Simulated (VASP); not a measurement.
Here is a VASP 6.6.1 calculation.

The input INCAR:

```
SYSTEM = Al5InAs6
  ALGO = Normal
  EDIFF = 1E-7
  EDIFFG = -0.01
  ENCUT = 600
  GGA = PE
  IBRION = 2
  ISIF = 3
  ISMEAR = 0
  KPAR = 4
  LASPH = .True.
  LCHARG = .False.
  LREAL = .False.
  LWAVE = .False.
  NELM = 80
  NSW = 100
  PREC = Accurate
  SIGMA = 0.02
```

KPOINTS

```
k-points
0
Gamma
  6 6 6
  0 0 0
```

The input POSCAR:

```
Al5InAs6
1.0
    3.5430339000      2.0455716000      6.7260117000
   -3.5430339000      2.0455716000      6.7260117000
    0.0000000000     -4.0911431000      6.7260117000
Al In As
5 1 6
Direct
    0.1623570000      0.5039830000      0.8335050000
    0.5039830000      0.8335050000      0.1623570000
    0.8335050000      0.1623570000      0.5039830000
    0.0015000000      0.0015000000      0.0015000000
    0.6642740000      0.6642740000      0.6642740000
    0.3333760000      0.3333760000      0.3333760000
    0.0233080000      0.3798770000      0.7271950000
    0.3798770000      0.7271950000      0.0233080000
    0.7271950000      0.0233080000      0.3798770000
    0.8774910000      0.8774910000      0.8774910000
    0.2023990000      0.2023990000      0.2023990000
    0.5397360000      0.5397360000      0.5397360000
```

Potentials or basis: VASP PAW PBE potentials, release 64 (Al, In_d, As).

Run with:

```bash
$ cat potpaw_PBE.64/Al/POTCAR potpaw_PBE.64/In_d/POTCAR potpaw_PBE.64/As/POTCAR > POTCAR
$ mpirun -np 4 vasp_std > vasp.out
```

Q: What does it give for the space group after relaxing (to 0.1 Å)?

A: R3 (No. 146).

Q: Predict the relaxed volume.

A: 24.45 Å³/atom.

Forces on the atoms (eV/Å):
```
Al   0.000 -0.001  0.000
Al  -0.001  0.001  0.000
Al   0.001  0.000  0.000
Al   0.000  0.000  0.004
Al   0.000  0.000  0.002
In   0.000  0.000  0.000
As   0.002  0.003 -0.002
As   0.002 -0.003 -0.002
As  -0.003  0.000 -0.002
As   0.000  0.000 -0.001
As   0.000  0.000  0.003
As   0.000  0.000  0.000
```

Cost: the PBE cell relaxation behind this (12 atoms in its input) took 9.3 min of wall time on 4 MPI ranks of virtual AMD Turin. The host was shared, so the time is rough.
